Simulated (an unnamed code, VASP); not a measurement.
# Two plane-wave programs on CuO

INCAR

```
SYSTEM = CuO
ALGO = Normal
EDIFF = 1E-6
ENCUT = 820
GGA = PS
GGA_COMPAT = .False.
ISIF = 2
ISMEAR = 0
LASPH = .True.
LCHARG = .False.
LREAL = .False.
LWAVE = .False.
NBANDS = 33
NELM = 120
PREC = Accurate
SIGMA = 0.4
```

The input KPOINTS:

```
k-points
0
Gamma
  7 7 4
  0 0 0
```

File POSCAR:

```
CuO
1.0
    2.8795009639      0.0000000000      0.0000000000
    0.0390727580      2.8792794796      0.0000000000
    0.0174953863      0.0172449008      5.1763391994
Cu O
2 2
Direct
    0.5000000000      0.0000000000      0.5000000000
    0.0000000000      0.5000000000      0.0000000000
    0.0015760300      0.9983282200      0.2501129000
    0.9984239700      0.0016717800      0.7498871000
```

Input for the unnamed code:

```yaml
crystal:
  lattice:
    - [2.8795009639, 0.0, 0.0]
    - [0.039072758, 2.8792794796, 0.0]
    - [0.0174953863, 0.0172449008, 5.1763391994]
  atoms:
    - { symbol: Cu, position: [0.5, 0.0, 0.5] }
    - { symbol: Cu, position: [0.0, 0.5, 0.0] }
    - { symbol: O, position: [0.00157603, 0.99832822, 0.2501129] }
    - { symbol: O, position: [0.99842397, 0.00167178, 0.7498871] }
basis:
  ecutwfc: 420
kpoints:
  mp_grid: { grid: [7, 7, 4] }
hamiltonian:
  xc: pbesol
scf:
  occupations: { method: gaussian, width: 0.4 }
output:
  forces: true
  stress: true
  eigenvalues: true
```

Alike in both runs: task single point; functional PBEsol; k mesh 7 × 7 × 4; occupations gaussian, width 0.4 eV; no spin polarisation.

```csv
,VASP,unnamed code
version,VASP 6.6.1,unnamed code
potentials or method,"VASP PAW PBE potentials, release 64 (Cu_sv_GW, O)","scalar-relativistic, plane waves, PAW"
plane-wave cutoff (eV),820,420
valence electrons in the cell,50,50
```

|  | VASP | unnamed code | unnamed code less VASP |
| --- | --- | --- | --- |
| gap on the k mesh at the Fermi level (eV) | none | none | - |
| pressure (GPa) | -2.4 | -1.9 | +0.51 |
| traceless stress, the component that is largest in VASP (GPa) | -2.28 | -2.33 | -0.049 |
| rms of the force components (eV/Å) | 0.005 | 0.005 | -0.0002 |

VASP's potentials were made for PBE, not for PBEsol. Atom by atom the forces differ by 0.000 eV/Å (rms over components). A gap of «none» marks a metal or a gap that the smearing closes.

Time and hardware:

- unnamed code: 6 s of wall time on 1 thread of an Intel Xeon Platinum 8259CL (Skylake/Cascade Lake), started by `dft run input.yaml --threads 1 --pin off --max-ram 2560MiB --backend cpu --events-out ev --progress --plain --runs-dir out`.

Each time is that of a single run on a host shared with other jobs, which can slow it. A time includes anything else that the run computed. The unnamed code was a development build. These times show the scale of the cost.
